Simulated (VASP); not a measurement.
# Tm2SiO (R-3m) in VASP: single point with PBE

Aim: the single point of Tm2SiO with PBE.

All numbers are computed with VASP 6.6.1; they aren't measurements. Logs are shortened: lines on timing, memory, paths and dates and some standing lists are left out, and cuts for length are marked.

**1. The cell of the first run**

The structure is trigonal, space group R-3m (No. 166). The conventional cell has a = 5.242 Å, b = 5.242 Å, c = 9.901 Å, α = 90.00°, β = 90.00°, γ = 120.00°. Tm (site symmetry 3m) has 1 O at 2.12 Å and 1 Si at 2.83 Å within 2.9 Å. Si (site symmetry -3m) has 8 Tm at 2.83 to 3.06 Å and 6 O at 3.45 Å within 3.7 Å. O (site symmetry -3m) has 2 Tm at 2.12 Å within 2.8 Å.

The cell was generated, and may not be a known phase.

**2. Single point, PBE**

INCAR reads:

```
SYSTEM = Tm2SiO
ALGO = Normal
EDIFF = 1E-6
ENCUT = 600
GGA = PE
GGA_COMPAT = .False.
ISIF = 2
ISMEAR = 0
LASPH = .True.
LCHARG = .False.
LMAXMIX = 6
LREAL = .False.
LWAVE = .False.
NBANDS = 22
NELM = 200
PREC = Accurate
SIGMA = 0.15
```

KPOINTS reads:

```
k-points
0
Gamma
  4 4 4
  0 0 0
```

POSCAR reads:

```
Tm2SiO
1.0
    2.6211973340      1.5133489864      3.3004390747
   -2.6211973340      1.5133489864      3.3004390747
    0.0000000000     -3.0266979727      3.3004390747
Tm Si O
2 1 1
Direct
    0.2136804374      0.2136804374      0.2136804374
    0.7863195626      0.7863195626      0.7863195626
    0.5000000000      0.5000000000      0.5000000000
    0.0000000000      0.0000000000      0.0000000000
```

Potentials or basis: VASP PAW PBE potentials, release 64 (Tm_3, Si, O), 4f in core.

On the command line:

```
> cat potpaw_PBE.64/Tm_3/POTCAR potpaw_PBE.64/Si/POTCAR potpaw_PBE.64/O/POTCAR > POTCAR
> mpirun -np 1 vasp_std > vasp.out
```

OUTCAR:

```text
SYSTEM = Tm2SiO
   EDIFF = 1E-6
   ENCUT = 600
   GGA = PE
   ISIF = 2
   ISMEAR = 0
   LASPH = .True.
   LREAL = .False.
   NELM = 200
   PREC = Accurate

 ion  position               nearest neighbor table
   1  0.214  0.214  0.214-   4 2.12   3 2.83   3 3.06   3 3.06   3 3.06   2 3.17   2 3.17   2 3.17

   2  0.786  0.786  0.786-   4 2.12   3 2.83   3 3.06   3 3.06   3 3.06   1 3.17   1 3.17   1 3.17

   3  0.500  0.500  0.500-   1 2.83   2 2.83   1 3.06   2 3.06   1 3.06   1 3.06   2 3.06   2 3.06

   4  0.000  0.000  0.000-   1 2.12   2 2.12

  LATTYP: Found a trigonal (rhomboedric) cell.
 ALAT       =     4.4781467935
 COS(alpha) =     0.3147756627

  Lattice vectors:

 A1 = (   2.6211973340,   1.5133489864,   3.3004390747)
 A2 = (  -2.6211973340,   1.5133489864,   3.3004390747)
 A3 = (   0.0000000000,  -3.0266979727,   3.3004390747)

Analysis of symmetry for initial positions (statically):
=====================================================================
 Subroutine PRICEL returns:
 Original cell was already a primitive cell.

 Routine SETGRP: Setting up the symmetry group for a
 trigonal (rhombohedral) supercell.

 Subroutine GETGRP returns: Found 12 space group operations
 (whereof 12 operations were pure point group operations)
 out of a pool of 12 trial point group operations.

The static configuration has the point symmetry D_3d.

Analysis of symmetry for dynamics (positions and initial velocities):
=====================================================================
 Subroutine PRICEL returns:
 Original cell was already a primitive cell.

 Routine SETGRP: Setting up the symmetry group for a
 trigonal (rhombohedral) supercell.

 Subroutine GETGRP returns: Found 12 space group operations
 (whereof 12 operations were pure point group operations)
 out of a pool of 12 trial point group operations.

The dynamic configuration has the point symmetry D_3d.

 Subroutine INISYM returns: Found 12 space group operations
 (whereof 12 operations are pure point group operations),
 and found     1 'primitive' translations

----------------------------------------------------------------------------------------

                                     Primitive cell

  volume of cell :      78.5528
[... 76 lines left out ...]
   LNONCOLLINEAR =      F non collinear calculations
   LSORBIT =      F    spin-orbit coupling
   LASPH  =      T    aspherical Exc in radial PAW
   ENCUT  =  600.0 eV  44.10 Ry    6.64 a.u.   8.94  8.94  8.94*2*pi/ulx,y,z
   NELM   =    200;   NELMIN=  2; NELMDL= -5     # of ELM steps
   EDIFF  = 0.1E-05   stopping-criterion for ELM
   LREAL  =      F    real-space projection
   EDIFFG = 0.1E-04   stopping-criterion for IOM
   NSW    =      0    number of steps for IOM
   IBRION =     -1    ionic relax: 0-MD 1-quasi-New 2-CG
   NFREE  =      0    steps in history (QN), initial steepest desc. (CG)
   ISIF   =      2    stress and relaxation
   ISYM   =      2    0-nonsym 1-usesym 2-fastsym
   POTIM  = 0.5000    time-step for ionic-motion
   TEBEG  =    0.0;   TEEND  =   0.0 temperature during run
   PSTRESS=    0.0 pullay stress
   NELECT =      28.0000    total number of electrons
   NUPDOWN=      -1.0000    fix difference up-down
   EMIN   =  10.00;   EMAX   =-10.00  energy-range for DOS
   EFERMI =   0.00;   METHOD = LEGACY
   ISMEAR =     0;   SIGMA  =   0.15  broadening in eV -4-tet -1-fermi 0-gaus
   EFERMI_NEDOS =   21; number of points for ismear=-14 and -15
   IALGO  =     38    algorithm
   IMIX   =      4    mixing-type and parameters
     AMIX     =   0.40;   BMIX     =  1.00
     AMIX_MAG =   1.60;   BMIX_MAG =  1.00
  volume/ion in A,a.u.               =      19.64       132.53
  Fermi-wavevector in a.u.,A,eV,Ry     =   1.160754  2.193507 18.331813  1.347350
  Thomas-Fermi vector in A             =   2.297333
   LORBIT       =      0    0 simple, 1 ext, 2 COOP (PROOUT), +10 PAW based schemes
   GGA     = PE    functional components
   LHFCALC =     F    Hartree Fock is set to
   AEXX    =    0.0000 exact exchange contribution
   IVDW    =     0    specifies the selected vdW correction
   LEPSILON=     F    determine dielectric tensor
   LRPA    =     F    only Hartree local field effects (RPA)
 non-spin polarized calculation
 Gauss-broadening in eV      SIGMA  =   0.15
  energy-cutoff  :      600.00
  volume of cell :       78.55
 maximum number of plane-waves:      2666
   NGX = 17   NGY = 17   NGZ = 17

 number of electron      27.9999998 magnetization

 Free energy of the ion-electron system (eV)
  ---------------------------------------------------
  ext. energy  EPLUGINS =         0.00000000
  ---------------------------------------------------
  free energy    TOTEN  =       -24.21052395 eV

  energy without entropy =      -24.20245591  energy(sigma->0) =      -24.20648993

 E-fermi :   4.0310     XC(G=0): -10.3651

 val. band max:        4.0189543511   @ k =   0.5000   0.5000   0.0000
 cond. band min:       4.5127955049   @ k =  -0.2500   0.2500   0.2500
 fundamental gap:      0.4938411538
 Fermi energy:         4.0310171441

 k-point     1 :       0.0000    0.0000    0.0000
  band No.  band energies     occupation
      1     -21.5582      2.00000
      2     -21.5582      2.00000
      3     -21.2986      2.00000
      4     -21.1034      2.00000
      5     -21.1034      2.00000
      6     -21.0983      2.00000
[... 314 lines left out ...]
     21       9.1473      0.00000
     22       9.3254      0.00000

------------------------ aborting loop because EDIFF is reached ----------------------------------------

  FORCE on cell =-STRESS in cart. coord.  units (eV):
  Direction    XX          YY          ZZ          XY          YZ          ZX
  --------------------------------------------------------------------------------------
  -------------------------------------------------------------------------------------
  Total        0.2326230      0.2326230      1.1131085      0.0000000      0.0000000      0.0000000
  in kB        4.7446203      4.7446203     22.7031606      0.0000000      0.0000000      0.0000000
  external PRESSURE =      10.7308004 kB  Pullay stress =       0.0000000 kB

 VOLUME and BASIS-vectors are now :
 -----------------------------------------------------------------------------
  energy-cutoff  :      600.00
  volume of cell :       78.55
      direct lattice vectors                 reciprocal lattice vectors
     2.621197334  1.513348986  3.300439075     0.190752521  0.110131019  0.100996663
    -2.621197334  1.513348986  3.300439075    -0.190752521  0.110131019  0.100996663
     0.000000000 -3.026697973  3.300439075     0.000000000 -0.220262039  0.100996663

 POSITION                                       TOTAL-FORCE (eV/Angst)
 -----------------------------------------------------------------------------------
      0.00000      0.00000      2.11572         0.000000      0.000000      0.166878
      0.00000      0.00000      7.78560         0.000000     -0.000000     -0.166878
      0.00000      0.00000      4.95066        -0.000000     -0.000000      0.000000
      0.00000      0.00000      0.00000         0.000000     -0.000000      0.000000
 -----------------------------------------------------------------------------------
    total drift:                               -0.000000      0.000000     -0.000000

  FREE ENERGIE OF THE ION-ELECTRON SYSTEM (eV)
  ---------------------------------------------------
  free  energy   TOTEN  =       -24.2105239474 eV

  energy  without entropy=      -24.2024559095  energy(sigma->0) =      -24.20648993
```

Wall time 30 s (1 thread of AMD EPYC 7R43 (Zen 3), shared host); peak memory 0.17 GiB.

What came out:

* Free energy: -24.2105 eV
* Pressure: 1.1 GPa
* Largest force: 0.167 eV/Å
* Band gap on the k mesh: zero (bands 14 and 15 overlap by 0.73 eV)

Forces in eV/Å, atoms in the order of the input:
```
Tm   0.000  0.000  0.167
Tm   0.000  0.000 -0.167
Si   0.000  0.000  0.000
O    0.000  0.000  0.000
```

Stress tensor (GPa, compression positive):
```
0.47 0.00 0.00
0.00 0.47 0.00
0.00 0.00 2.27
```

Caveat: the k points lie up to 0.38 Å⁻¹ apart, too coarse for converged energies and pressures of a metal; spin-orbit coupling is left out, which moves the levels of the heavy elements; the 4f electrons are frozen in the core, so they carry no moment and show no levels; the run has no spin polarisation.

The gap in the log of VASP goes by the Fermi energy; the results here count the filled bands.